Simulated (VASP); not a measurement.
# ThAs (Fm-3m) in VASP: relaxation of the atoms with LDA

Aim: the relaxation of the atoms of ThAs with LDA.

Program: VASP 6.6.1. These are calculated values, not measurements. Logs are shortened: lines on timing, memory, paths and dates and some standing lists are left out, and cuts for length are marked.

## Step 1: The cell of the first run

The structure is cubic, space group Fm-3m (No. 225). Conventional cell: a = 5.972 Å, b = 5.972 Å, c = 5.972 Å, α = 90.00°, β = 90.00°, γ = 90.00°. Th (site symmetry m-3m) has 6 As at 2.99 Å within 3.9 Å. As (site symmetry m-3m) has 6 Th at 2.99 Å within 3.9 Å.

## Step 2: Relaxation of the atoms, LDA

Contents of INCAR:

```
  PREC = Accurate
  ENCUT = 450
  EDIFF = 1E-7
  ISMEAR = -1
  SIGMA = 0.08
  LREAL = F
  LASPH = T
  NELM = 200
  ALGO = Normal
  ISIF = 2
  LWAVE = F
  LCHARG = F
  IBRION = 2
  NSW = 100
  EDIFFG = -0.002
  GGA_COMPAT = F
  NELMIN = 4
  LMAXMIX = 6
```

Contents of KPOINTS:

```
regular mesh
0
Gamma
  14 14 14
```

Contents of POSCAR:

```
ThAs
1.0
    0.0000000000      2.9860000000      2.9860000000
    2.9860000000      0.0000000000      2.9860000000
    2.9860000000      2.9860000000      0.0000000000
Th As
1 1
Direct
    0.0000000000      0.0000000000      0.0000000000
    0.5000000000      0.5000000000      0.5000000000
```

Potentials or basis: VASP PAW LDA potentials, release 64 (Th, As).

Launch:

```bash
cat potpaw_LDA.64/Th/POTCAR potpaw_LDA.64/As/POTCAR > POTCAR
mpirun -np 1 vasp_std > vasp.out
```

OUTCAR:

```text
PREC = Accurate
   ENCUT = 450
   EDIFF = 1E-7
   ISMEAR = -1
   LREAL = F
   LASPH = T
   NELM = 200
   ISIF = 2
   IBRION = 2
   NSW = 100
   EDIFFG = -0.002
   NELMIN = 4

 ion  position               nearest neighbor table
   1  0.000  0.000  0.000-   2 2.99   2 2.99   2 2.99   2 2.99   2 2.99   2 2.99
   2  0.500  0.500  0.500-   1 2.99   1 2.99   1 2.99   1 2.99   1 2.99   1 2.99

  LATTYP: Found a face centered cubic cell.
 ALAT       =     5.9720000000

  Lattice vectors:

 A1 = (   0.0000000000,   2.9860000000,   2.9860000000)
 A2 = (   2.9860000000,   0.0000000000,   2.9860000000)
 A3 = (   2.9860000000,   2.9860000000,   0.0000000000)

Analysis of symmetry for initial positions (statically):
=====================================================================
 Subroutine PRICEL returns:
 Original cell was already a primitive cell.

 Routine SETGRP: Setting up the symmetry group for a
 face centered cubic supercell.

 Subroutine GETGRP returns: Found 48 space group operations
 (whereof 48 operations were pure point group operations)
 out of a pool of 48 trial point group operations.

The static configuration has the point symmetry O_h .

Analysis of symmetry for dynamics (positions and initial velocities):
=====================================================================
 Subroutine PRICEL returns:
 Original cell was already a primitive cell.

 Routine SETGRP: Setting up the symmetry group for a
 face centered cubic supercell.

 Subroutine GETGRP returns: Found 48 space group operations
 (whereof 48 operations were pure point group operations)
 out of a pool of 48 trial point group operations.

The dynamic configuration has the point symmetry O_h .

 Subroutine INISYM returns: Found 48 space group operations
 (whereof 48 operations are pure point group operations),
 and found     1 'primitive' translations

----------------------------------------------------------------------------------------

                                     Primitive cell

  volume of cell :      53.2475

  direct lattice vectors                    reciprocal lattice vectors
     0.000000000  2.986000000  2.986000000    -0.167448091  0.167448091  0.167448091
     2.986000000  0.000000000  2.986000000     0.167448091 -0.167448091  0.167448091
     2.986000000  2.986000000  0.000000000     0.167448091  0.167448091 -0.167448091

[... 86 lines left out ...]
   NSW    =    100    number of steps for IOM
   IBRION =      2    ionic relax: 0-MD 1-quasi-New 2-CG
   NFREE  =      1    steps in history (QN), initial steepest desc. (CG)
   ISIF   =      2    stress and relaxation
   ISYM   =      2    0-nonsym 1-usesym 2-fastsym
   POTIM  = 0.5000    time-step for ionic-motion
   TEBEG  =    0.0;   TEEND  =   0.0 temperature during run
   PSTRESS=    0.0 pullay stress
   NELECT =      17.0000    total number of electrons
   NUPDOWN=      -1.0000    fix difference up-down
   EMIN   =  10.00;   EMAX   =-10.00  energy-range for DOS
   EFERMI =   0.00;   METHOD = LEGACY
   ISMEAR =    -1;   SIGMA  =   0.08  broadening in eV -4-tet -1-fermi 0-gaus
   EFERMI_NEDOS =   21; number of points for ismear=-14 and -15
   IALGO  =     38    algorithm
   IMIX   =      4    mixing-type and parameters
     AMIX     =   0.40;   BMIX     =  1.00
     AMIX_MAG =   1.60;   BMIX_MAG =  1.00
  volume/ion in A,a.u.               =      26.62       179.67
  Fermi-wavevector in a.u.,A,eV,Ry     =   1.118900  2.114415 17.033645  1.251938
  Thomas-Fermi vector in A             =   2.255535
   LORBIT       =      0    0 simple, 1 ext, 2 COOP (PROOUT), +10 PAW based schemes
   GGA     = CA    functional components
   LHFCALC =     F    Hartree Fock is set to
   AEXX    =    0.0000 exact exchange contribution
   IVDW    =     0    specifies the selected vdW correction
   LEPSILON=     F    determine dielectric tensor
   LRPA    =     F    only Hartree local field effects (RPA)
 conjugate gradient relaxation of ions
 non-spin polarized calculation
  energy-cutoff  :      450.00
  volume of cell :       53.25
 maximum number of plane-waves:      1185
 NGX is ok and might be reduce to    30
   NGX = 15   NGY = 15   NGZ = 15

 number of electron      17.0000000 magnetization

 Free energy of the ion-electron system (eV)
  ---------------------------------------------------
  ext. energy  EPLUGINS =         0.00000000
  ---------------------------------------------------
  free energy    TOTEN  =       -16.40138628 eV

  energy without entropy =      -16.37374155  energy(sigma->0) =      -16.38756392

 E-fermi :   6.8014     XC(G=0): -10.6765

 val. band max:        6.7968119296   @ k =  -0.1429   0.0714   0.0000
 cond. band min:       6.8066634154   @ k =  -0.4286   0.2857   0.0714
 fundamental gap:      0.0098514858
 Fermi energy:         6.8013866971

 k-point     1 :       0.0000    0.0000    0.0000
  band No.  band energies     occupation
      1     -32.8938      2.00000
      2     -10.6930      2.00000
      3     -10.6930      2.00000
      4     -10.6930      2.00000
      5      -4.7976      2.00000
      6       5.2624      2.00000
      7       5.2624      2.00000
      8       5.2624      2.00000
      9       6.9448      0.28539
     10       6.9448      0.28539
     11       6.9448      0.28539
     12       7.8727      0.00000
[... 331 lines left out ...]
 k-point    24 :       0.2857    0.1429    0.0000
  band No.  band energies     occupation
      1     -32.8752      2.00000
      2     -11.1486      2.00000
      3     -10.7808      2.00000
      4     -10.7639      2.00000
      5      -3.8671      2.00000
      6       2.9501      2.00000
      7       4.3958      2.00000
      8       4.6188      2.00000
      9       6.2742      1.99726
     10       7.9134      0.00000
     11       8.0415      0.00000
     12       8.4996      0.00000

 [... further k-points ...]
[... 5 lines left out ...]
  --------------------------------------------------------------------------------------
  -------------------------------------------------------------------------------------
  Total       -0.9406907     -0.9406907     -0.9406907     -0.0000000     -0.0000000      0.0000000
  in kB      -28.3046664    -28.3046664    -28.3046664     -0.0000000     -0.0000000      0.0000000
  external PRESSURE =     -28.3046664 kB  Pullay stress =       0.0000000 kB

 VOLUME and BASIS-vectors are now :
 -----------------------------------------------------------------------------
  energy-cutoff  :      450.00
  volume of cell :       53.25
      direct lattice vectors                 reciprocal lattice vectors
     0.000000000  2.986000000  2.986000000    -0.167448091  0.167448091  0.167448091
     2.986000000  0.000000000  2.986000000     0.167448091 -0.167448091  0.167448091
     2.986000000  2.986000000  0.000000000     0.167448091  0.167448091 -0.167448091

 POSITION                                       TOTAL-FORCE (eV/Angst)
 -----------------------------------------------------------------------------------
      0.00000      0.00000      0.00000         0.000000      0.000000     -0.000000
      2.98600      2.98600      2.98600        -0.000000     -0.000000      0.000000
 -----------------------------------------------------------------------------------
    total drift:                               -0.000000      0.000000      0.000000

  FREE ENERGIE OF THE ION-ELECTRON SYSTEM (eV)
  ---------------------------------------------------
  free  energy   TOTEN  =       -16.4013862801 eV

  energy  without entropy=      -16.3737415522  energy(sigma->0) =      -16.38756392

 reached required accuracy - stopping structural energy minimisation
```

CONTCAR:

```text
ThAs
   1.00000000000000
     0.0000000000000000    2.9860000000000002    2.9860000000000002
     2.9860000000000002    0.0000000000000000    2.9860000000000002
     2.9860000000000002    2.9860000000000002    0.0000000000000000
  Th              As
     1     1
Direct
     0.0000000000000000    0.0000000000000000    0.0000000000000000
     0.5000000000000000    0.5000000000000000    0.5000000000000000

  0.00000000E+00  0.00000000E+00  0.00000000E+00
  0.00000000E+00  0.00000000E+00  0.00000000E+00
```

It took 63 s on 1 thread of AMD EPYC 7R13 (Zen 3), shared host; peak memory 0.19 GiB.

Results:

- Free energy: -16.4014 eV
- Pressure after relaxing: -2.8 GPa
- Band gap on the k mesh: zero (an odd number of electrons rules out a gap without spin polarisation)

Final structure:
```xyz
2
Lattice="0.0000 2.9860 2.9860 2.9860 0.0000 2.9860 2.9860 2.9860 0.0000" Properties=species:S:1:pos:R:3 pbc="T T T"
Th    0.0000    0.0000    0.0000
As    2.9860    2.9860    2.9860
```

Caveat: the relaxation stopped at its first step, so nothing moved; spin-orbit coupling is left out, which moves the levels of the heavy elements; an odd number of electrons without spin polarisation forces a metal; a magnetic or distorted state may lie lower.
